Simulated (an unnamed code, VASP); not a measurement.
# KBr in VASP and in the unnamed code

Contents of INCAR:

```
SYSTEM = KBr
PREC = Accurate ; ENCUT = 520
EDIFF = 1E-6 ; ISMEAR = -1
SIGMA = 0.02 ; LREAL = .False.
LASPH = .True. ; NELM = 80
ALGO = Normal ; ISIF = 2
LWAVE = .False. ; LCHARG = .True.
GGA = PE ; LELF = .True.
LVHAR = .True. ; NBANDS = 15
```

Contents of KPOINTS:

```
regular mesh
0
Gamma
  6 6 6
  0 0 0
```

POSCAR

```
KBr
1.0
    3.9762553130     -0.0101394510      0.0000000000
   -0.0101394510      3.9762553130      0.0000000000
    0.0000000000      0.0000000000      3.9762553130
K Br
1 1
Direct
    0.0000000000      0.0000000000      0.0000000000
    0.5000000000      0.5000000000      0.5000000000
```

Input for the unnamed code:

```yaml
crystal:
  lattice:
    - [3.976255313, -0.010139451, 0.0]
    - [-0.010139451, 3.976255313, 0.0]
    - [0.0, 0.0, 3.976255313]
  atoms:
    - { symbol: K, position: [0.0, 0.0, 0.0] }
    - { symbol: Br, position: [0.5, 0.5, 0.5] }
kpoints:
  mp_grid: { grid: [6, 6, 6] }
  band_path:
    path: [[0.0, 0.0, 0.0], [0.0, 0.5, 0.0], [0.5, 0.5, 0.0], [0.5, 0.5, 0.5]]
    npoints: 1
hamiltonian:
  xc: pbe
scf:
  occupations: { method: fermi_dirac, width: 0.02 }
  n_extra_bands: 4
output:
  forces: true
  stress: true
  eigenvalues: true
```

Change from the starting cell: shear_xy strain -0.5%.

Alike in both runs: task single point; functional PBE; k mesh 6 × 6 × 6; occupations fermi-dirac, width 0.02 eV; no spin polarisation.

|  | VASP | unnamed code |
| --- | --- | --- |
| version | VASP 6.6.1 | unnamed code |
| potentials or method | VASP PAW PBE potentials, release 64 (K_sv, Br) | plane waves, PAW |
| plane-wave cutoff (eV) | 520 | 420 |
| valence electrons in the cell | 16 | 16 |

```csv
,VASP,unnamed code,unnamed code less VASP
gap on the k mesh at the Fermi level (eV),4.02,4.02,+0.001
pressure (GPa),0.9,0.8,-0.05
```

The functional is the same, so the differences come from potentials, cutoffs and numerics.

Run times:

|  | VASP | unnamed code |
| --- | --- | --- |
| wall time | not given | 1.7 s |
| run on | 1 core | 4 threads |
| processor | Intel Xeon Platinum 8375C (Ice Lake) | Arm Neoverse N1 |
| launch command | `mpirun -np 1 vasp_std > vasp.out` | `dft run input.yaml --threads 4 --pin off --max-ram 3686MiB --backend cpu --events-out ev --progress --plain --runs-dir out` |

Each run was timed once on a shared host, so it is rough. A time includes anything else that the run computed. The unnamed code was a development build. These times show the scale of the cost.
